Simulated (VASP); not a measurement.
# Nd4S (Pm-3m) in VASP: a series of runs

Runs on Nd4S. Level: PBE. Tasks: single point, relaxation of cell and atoms.

Program: VASP 6.6.1. These are calculated values, not measurements. Logs are shortened: lines on timing, memory, paths and dates and some standing lists are left out, and cuts for length are marked.

### Step 1. The cell of the first run

It takes space group Pm-3m (No. 221, cubic). Conventional cell: a = 5.519 Å, b = 5.519 Å, c = 5.519 Å, α = 90.00°, β = 90.00°, γ = 90.00°. Within 3.6 Å of Nd (site symmetry 4/mmm) lie 2 S at 2.76 Å. Nd (site symmetry m-3m) has 12 Nd at 3.90 Å and 8 S at 4.78 Å within 5.1 Å. Within 3.6 Å of S (site symmetry m-3m) lie 6 Nd at 2.76 Å.

The cell was built from a structure type or drawn by symmetry, and may not be a known phase.

### Step 2. Single point, PBE

INCAR

```
PREC = Accurate
ENCUT = 500
EDIFF = 1E-6
ISMEAR = 0
SIGMA = 0.1
LREAL = F
LASPH = T
NELM = 200
ALGO = Normal
ISIF = 2
LWAVE = F
LCHARG = F
GGA = PE
NBANDS = 33
GGA_COMPAT = F
LMAXMIX = 6
```

KPOINTS

```
regular mesh
0
Gamma
  8 8 8
```

POSCAR

```
Nd4S
1.0
    5.5191782506      0.0000000000      0.0000000000
    0.0000000000      5.5191782506      0.0000000000
    0.0000000000      0.0000000000      5.5191782506
Nd S
4 1
Direct
    0.0000000000      0.5000000000      0.5000000000
    0.5000000000      0.5000000000      0.0000000000
    0.5000000000      0.0000000000      0.5000000000
    0.0000000000      0.0000000000      0.0000000000
    0.5000000000      0.5000000000      0.5000000000
```

Potentials or basis: VASP PAW PBE potentials, release 64 (Nd_3, S), 4f in core.

Command:

```bash
$ cat potpaw_PBE.64/Nd_3/POTCAR potpaw_PBE.64/S/POTCAR > POTCAR
$ mpirun -np 1 vasp_std > vasp.out
```

OUTCAR:

```text
PREC = Accurate
   ENCUT = 500
   EDIFF = 1E-6
   ISMEAR = 0
   LREAL = F
   LASPH = T
   NELM = 200
   ISIF = 2
   GGA = PE

 ion  position               nearest neighbor table
   1  0.000  0.500  0.500-   5 2.76   5 2.76
   2  0.500  0.500  0.000-   5 2.76   5 2.76
   3  0.500  0.000  0.500-   5 2.76   5 2.76
   4  0.000  0.000  0.000-
   5  0.500  0.500  0.500-   1 2.76   2 2.76   3 2.76   2 2.76   3 2.76   1 2.76

  LATTYP: Found a simple cubic cell.
 ALAT       =     5.5191782506

  Lattice vectors:

 A1 = (   5.5191782506,   0.0000000000,   0.0000000000)
 A2 = (   0.0000000000,   5.5191782506,   0.0000000000)
 A3 = (   0.0000000000,   0.0000000000,   5.5191782506)

Analysis of symmetry for initial positions (statically):
=====================================================================
 Subroutine PRICEL returns:
 Original cell was already a primitive cell.

 Routine SETGRP: Setting up the symmetry group for a
 simple cubic supercell.

 Subroutine GETGRP returns: Found 48 space group operations
 (whereof 48 operations were pure point group operations)
 out of a pool of 48 trial point group operations.

The static configuration has the point symmetry O_h .

Analysis of symmetry for dynamics (positions and initial velocities):
=====================================================================
 Subroutine PRICEL returns:
 Original cell was already a primitive cell.

 Routine SETGRP: Setting up the symmetry group for a
 simple cubic supercell.

 Subroutine GETGRP returns: Found 48 space group operations
 (whereof 48 operations were pure point group operations)
 out of a pool of 48 trial point group operations.

The dynamic configuration has the point symmetry O_h .

 Subroutine INISYM returns: Found 48 space group operations
 (whereof 48 operations are pure point group operations),
 and found     1 'primitive' translations

----------------------------------------------------------------------------------------

                                     Primitive cell

  volume of cell :     168.1215

  direct lattice vectors                    reciprocal lattice vectors
     5.519178251  0.000000000  0.000000000     0.181186393  0.000000000  0.000000000
     0.000000000  5.519178251  0.000000000     0.000000000  0.181186393  0.000000000
     0.000000000  0.000000000  5.519178251     0.000000000  0.000000000  0.181186393

  length of vectors
     5.519178251  5.519178251  5.519178251     0.181186393  0.181186393  0.181186393

  position of ions in fractional coordinates (direct lattice)
     0.000000000  0.500000000  0.500000000
     0.500000000  0.500000000  0.000000000
     0.500000000  0.000000000  0.500000000
     0.000000000  0.000000000  0.000000000
     0.500000000  0.500000000  0.500000000

  ion indices of the primitive-cell ions
   primitive index   ion index
                 1           1
                 2           2
                 3           3
                 4           4
                 5           5

----------------------------------------------------------------------------------------

 KPOINTS: regular mesh

Automatic generation of k-mesh.
 Grid dimensions read from file:
 generate k-points for:    8    8    8

 Generating k-lattice:

  Cartesian coordinates                     Fractional coordinates (reciprocal lattice)
     0.022648299  0.000000000  0.000000000     0.125000000  0.000000000  0.000000000
     0.000000000  0.022648299  0.000000000     0.000000000  0.125000000  0.000000000
     0.000000000  0.000000000  0.022648299     0.000000000  0.000000000  0.125000000

  Length of vectors
     0.022648299  0.022648299  0.022648299

  Shift w.r.t. Gamma in fractional coordinates (k-lattice)
     0.000000000  0.000000000  0.000000000

 Subroutine IBZKPT returns following result:
 ===========================================

 Found     35 irreducible k-points:

 Following reciprocal coordinates:
            Coordinates               Weight
  0.000000  0.000000  0.000000      1.000000
  0.125000  0.000000  0.000000      6.000000
  0.250000  0.000000  0.000000      6.000000
  0.375000  0.000000  0.000000      6.000000
  0.500000  0.000000  0.000000      3.000000
  0.125000  0.125000  0.000000     12.000000
[... 16 lines left out ...]
  0.375000  0.375000  0.125000     24.000000
  0.500000  0.375000  0.125000     24.000000
 [... further k-points ...]
   k-points           NKPTS =     35   k-points in BZ     NKDIM =     35   number of bands    NBANDS=     33
   number of dos      NEDOS =    301   number of ions     NIONS =      5
   total plane-waves  NPLWV =  64000
   dimension x,y,z NGX =    40 NGY =   40 NGZ =   40
   dimension x,y,z NGXF=    80 NGYF=   80 NGZF=   80
   ions per type =               4   1
   NGX,Y,Z   is equivalent  to a cutoff of  12.05, 12.05, 12.05 a.u.
   NGXF,Y,Z  is equivalent  to a cutoff of  24.10, 24.10, 24.10 a.u.
 SYSTEM =  unknown system
   PREC   = accura    normal or accurate (medium, high low for compatibility)
   ISTART =      0    job   : 0-new  1-cont  2-samecut
   ICHARG =      2    charge: 1-file 2-atom 10-const
   ISPIN  =      1    spin polarized calculation?
   LNONCOLLINEAR =      F non collinear calculations
   LSORBIT =      F    spin-orbit coupling
   LASPH  =      T    aspherical Exc in radial PAW
   ENCUT  =  500.0 eV  36.75 Ry    6.06 a.u.  10.06 10.06 10.06*2*pi/ulx,y,z
   NELM   =    200;   NELMIN=  2; NELMDL= -5     # of ELM steps
   EDIFF  = 0.1E-05   stopping-criterion for ELM
   LREAL  =      F    real-space projection
   EDIFFG = 0.1E-04   stopping-criterion for IOM
   NSW    =      0    number of steps for IOM
   IBRION =     -1    ionic relax: 0-MD 1-quasi-New 2-CG
   NFREE  =      0    steps in history (QN), initial steepest desc. (CG)
   ISIF   =      2    stress and relaxation
   ISYM   =      2    0-nonsym 1-usesym 2-fastsym
   POTIM  = 0.5000    time-step for ionic-motion
   TEBEG  =    0.0;   TEEND  =   0.0 temperature during run
   PSTRESS=    0.0 pullay stress
   NELECT =      50.0000    total number of electrons
   NUPDOWN=      -1.0000    fix difference up-down
   EMIN   =  10.00;   EMAX   =-10.00  energy-range for DOS
   EFERMI =   0.00;   METHOD = LEGACY
   ISMEAR =     0;   SIGMA  =   0.10  broadening in eV -4-tet -1-fermi 0-gaus
   EFERMI_NEDOS =   21; number of points for ismear=-14 and -15
   IALGO  =     38    algorithm
   IMIX   =      4    mixing-type and parameters
     AMIX     =   0.40;   BMIX     =  1.00
     AMIX_MAG =   1.60;   BMIX_MAG =  1.00
  volume/ion in A,a.u.               =      33.62       226.91
  Fermi-wavevector in a.u.,A,eV,Ry     =   1.092757  2.065012 16.246971  1.194119
  Thomas-Fermi vector in A             =   2.229029
   LORBIT       =      0    0 simple, 1 ext, 2 COOP (PROOUT), +10 PAW based schemes
   GGA     = PE    functional components
   LHFCALC =     F    Hartree Fock is set to
   AEXX    =    0.0000 exact exchange contribution
   IVDW    =     0    specifies the selected vdW correction
   LEPSILON=     F    determine dielectric tensor
   LRPA    =     F    only Hartree local field effects (RPA)
 non-spin polarized calculation
 Gauss-broadening in eV      SIGMA  =   0.10
  energy-cutoff  :      500.00
  volume of cell :      168.12
 maximum number of plane-waves:      4337
   NGX = 21   NGY = 21   NGZ = 21

 number of electron      50.0000002 magnetization

 Free energy of the ion-electron system (eV)
  ---------------------------------------------------
  ext. energy  EPLUGINS =         0.00000000
  ---------------------------------------------------
  free energy    TOTEN  =       -26.39080959 eV

  energy without entropy =      -26.35956987  energy(sigma->0) =      -26.37518973

 E-fermi :   3.4239     XC(G=0):  -9.4280

 val. band max:        3.4212500782   @ k =   0.5000   0.2500   0.2500
 cond. band min:       3.4293050001   @ k =   0.5000   0.3750   0.0000
 fundamental gap:      0.0080549219
 Fermi energy:         3.4238612202

 k-point     1 :       0.0000    0.0000    0.0000
  band No.  band energies     occupation
      1     -34.8179      2.00000
      2     -34.5133      2.00000
      3     -34.4530      2.00000
      4     -34.4530      2.00000
      5     -16.0764      2.00000
      6     -16.0764      2.00000
[... 25 lines left out ...]
     32       6.8742      0.00000
     33       6.8742      0.00000

 k-point     2 :       0.1250    0.0000    0.0000
  band No.  band energies     occupation
      1     -34.8175      2.00000
      2     -34.5115      2.00000
      3     -34.4550      2.00000
      4     -34.4529      2.00000
      5     -16.0646      2.00000
      6     -16.0646      2.00000
[... 25 lines left out ...]
     32       6.5079      0.00000
     33       6.5379      0.00000

 k-point     3 :       0.2500    0.0000    0.0000
  band No.  band energies     occupation
      1     -34.8167      2.00000
      2     -34.5064      2.00000
      3     -34.4608      2.00000
      4     -34.4529      2.00000
      5     -16.0316      2.00000
      6     -16.0316      2.00000
[... 25 lines left out ...]
     32       5.8846      0.00000
     33       5.8908      0.00000

 k-point     4 :       0.3750    0.0000    0.0000
  band No.  band energies     occupation
      1     -34.8158      2.00000
      2     -34.4996      2.00000
      3     -34.4683      2.00000
      4     -34.4529      2.00000
      5     -15.9861      2.00000
      6     -15.9861      2.00000
[... 25 lines left out ...]
     32       5.6754      0.00000
     33       5.6774      0.00000

 k-point     5 :       0.5000    0.0000    0.0000
  band No.  band energies     occupation
      1     -34.8155      2.00000
      2     -34.4955      2.00000
      3     -34.4727      2.00000
      4     -34.4529      2.00000
      5     -15.9564      2.00000
      6     -15.9564      2.00000
[... 604 lines left out ...]
 k-point    22 :       0.5000    0.2500    0.1250
  band No.  band energies     occupation
      1     -34.8149      2.00000
      2     -34.4879      2.00000
      3     -34.4732      2.00000
      4     -34.4600      2.00000
      5     -16.1990      2.00000
      6     -15.9968      2.00000
[... 25 lines left out ...]
     32       5.5368      0.00000
     33       5.7776      0.00000

 k-point    23 :       0.3750    0.3750    0.1250
  band No.  band energies     occupation
      1     -34.8147      2.00000
      2     -34.4859      2.00000
      3     -34.4706      2.00000
      4     -34.4646      2.00000
      5     -16.2529      2.00000
      6     -16.0051      2.00000
[... 25 lines left out ...]
     32       5.4146      0.00000
     33       5.7180      0.00000

 k-point    24 :       0.5000    0.3750    0.1250
  band No.  band energies     occupation
      1     -34.8145      2.00000
      2     -34.4814      2.00000
      3     -34.4735      2.00000
      4     -34.4663      2.00000
      5     -16.2802      2.00000
      6     -16.0048      2.00000
[... 25 lines left out ...]
     32       5.4796      0.00000
     33       5.5959      0.00000

 [... further k-points ...]
[... 5 lines left out ...]
  --------------------------------------------------------------------------------------
  -------------------------------------------------------------------------------------
  Total        0.1571446      0.1571446      0.1571446      0.0000000      0.0000000      0.0000000
  in kB        1.4975685      1.4975685      1.4975685      0.0000000      0.0000000      0.0000000
  external PRESSURE =       1.4975685 kB  Pullay stress =       0.0000000 kB

 VOLUME and BASIS-vectors are now :
 -----------------------------------------------------------------------------
  energy-cutoff  :      500.00
  volume of cell :      168.12
      direct lattice vectors                 reciprocal lattice vectors
     5.519178251  0.000000000  0.000000000     0.181186393  0.000000000  0.000000000
     0.000000000  5.519178251  0.000000000     0.000000000  0.181186393  0.000000000
     0.000000000  0.000000000  5.519178251     0.000000000  0.000000000  0.181186393

 POSITION                                       TOTAL-FORCE (eV/Angst)
 -----------------------------------------------------------------------------------
      0.00000      2.75959      2.75959         0.000000      0.000000      0.000000
      2.75959      2.75959      0.00000         0.000000      0.000000      0.000000
      2.75959      0.00000      2.75959         0.000000      0.000000      0.000000
      0.00000      0.00000      0.00000         0.000000      0.000000      0.000000
      2.75959      2.75959      2.75959         0.000000      0.000000      0.000000
 -----------------------------------------------------------------------------------
    total drift:                                0.000000     -0.000000     -0.000000

  FREE ENERGIE OF THE ION-ELECTRON SYSTEM (eV)
  ---------------------------------------------------
  free  energy   TOTEN  =       -26.3908095928 eV

  energy  without entropy=      -26.3595698653  energy(sigma->0) =      -26.37518973
```

Run time: 53 s. Hardware: 1 thread of Intel Xeon 6975P-C (Granite Rapids), shared host; peak memory 0.32 GiB.

What came out:

| Item | Value |
| --- | --- |
| Free energy | -26.3908 eV |
| Pressure | 0.1 GPa |
| Band gap on the k mesh | zero (bands 25 and 26 overlap by 2.41 eV) |

Caveat: spin-orbit coupling is left out, which moves the levels of the heavy elements; the 4f electrons are frozen in the core, so they carry no moment and show no levels; the run has no spin polarisation. Spin polarisation is off, so any magnetic state and its effect on volume and gap are missing.

### Step 3. Relaxation of cell and atoms, PBE

This run uses another cell than the first one, of 33.45 Å³/atom.

INCAR

```
SYSTEM = Nd4S
PREC = Accurate ; ENCUT = 500
EDIFF = 1E-7 ; ISMEAR = 0
SIGMA = 0.1 ; LREAL = .FALSE.
LASPH = .TRUE. ; NELM = 200
ALGO = Normal ; ISIF = 3
LWAVE = .FALSE. ; LCHARG = .FALSE.
GGA = PE ; IBRION = 2
NSW = 100 ; EDIFFG = -0.01
GGA_COMPAT = .FALSE. ; NELMIN = 4
LMAXMIX = 6
```

KPOINTS

```
regular mesh
0
G
  8 8 8
  0 0 0
```

POSCAR: that of step 2 with these lines changed.

```diff
@@ -2,5 +2,5 @@
 1.0
-    5.5191782506      0.0000000000      0.0000000000
-    0.0000000000      5.5191782506      0.0000000000
-    0.0000000000      0.0000000000      5.5191782506
+    5.5095017121      0.0000000000      0.0000000000
+    0.0000000000      5.5095017121      0.0000000000
+    0.0000000000      0.0000000000      5.5095017121
 Nd S
```

Potentials or basis: VASP PAW PBE potentials, release 64 (Nd_3, S), 4f in core.

Command:

```bash
$ cat potpaw_PBE.64/Nd_3/POTCAR potpaw_PBE.64/S/POTCAR > POTCAR
$ mpirun -np 1 vasp_std > vasp.out
```

Run time: 2.3 min. Hardware: 1 thread of Intel Xeon 6975P-C (Granite Rapids), shared host; peak memory 0.33 GiB.

It converged, with:

| Property | Result |
| --- | --- |
| Free energy | -26.3910 eV |
| Relaxed volume | 33.73 Å³/atom |
| Relaxed cell | a = 5.525 Å, b = 5.525 Å, c = 5.525 Å, α = 90.00°, β = 90.00°, γ = 90.00° |
| Space group after relaxing (to 0.1 Å) | Pm-3m (No. 221) |
| Energy gained by relaxing | 0.4 meV/atom |
| Ionic steps | 3 |
| Pressure after relaxing | 0.0 GPa |
| Band gap on the k mesh | zero (bands 25 and 26 overlap by 2.40 eV) |

Step by step:
```
step  energy change (eV)  largest force (eV/Å)  pressure (GPa)  volume (Å³)
   1              0.0000                0.0000            0.41       167.24
   2             -0.0013                0.0000           -0.20       169.33
   3             -0.0018                0.0000            0.00       168.63
```

Final structure:
```
CELL_PARAMETERS angstrom
5.52476 0.00000 0.00000
0.00000 5.52476 0.00000
0.00000 0.00000 5.52476
ATOMIC_POSITIONS crystal
Nd 0.00000 0.50000 0.50000
Nd 0.50000 0.50000 0.00000
Nd 0.50000 0.00000 0.50000
Nd 0.00000 0.00000 0.00000
S 0.50000 0.50000 0.50000
```

Levels at points of the mesh, in eV from the Fermi level:
```
           k point  band 22  band 23  band 24  band 25  band 26  band 27  band 28  band 29
(0.00, 0.00, 0.00)    -1.47    -1.47    -1.19    -1.19    -1.19     1.19     1.19     1.19
(0.50, 0.00, 0.00)    -1.44    -0.54    -0.53     0.03     0.08     0.08     1.12     1.12
(0.50, 0.50, 0.00)    -0.37    -0.36    -0.36     0.08     0.08     0.39     0.54     1.08
(0.50, 0.50, 0.50)    -0.65    -0.65    -0.65     1.20     1.20     1.20     1.29     1.30
```

Caveat: spin-orbit coupling is left out, which moves the levels of the heavy elements; the 4f electrons are frozen in the core, so they carry no moment and show no levels; the run has no spin polarisation. Spin polarisation is off, so any magnetic state and its effect on volume and gap are missing.
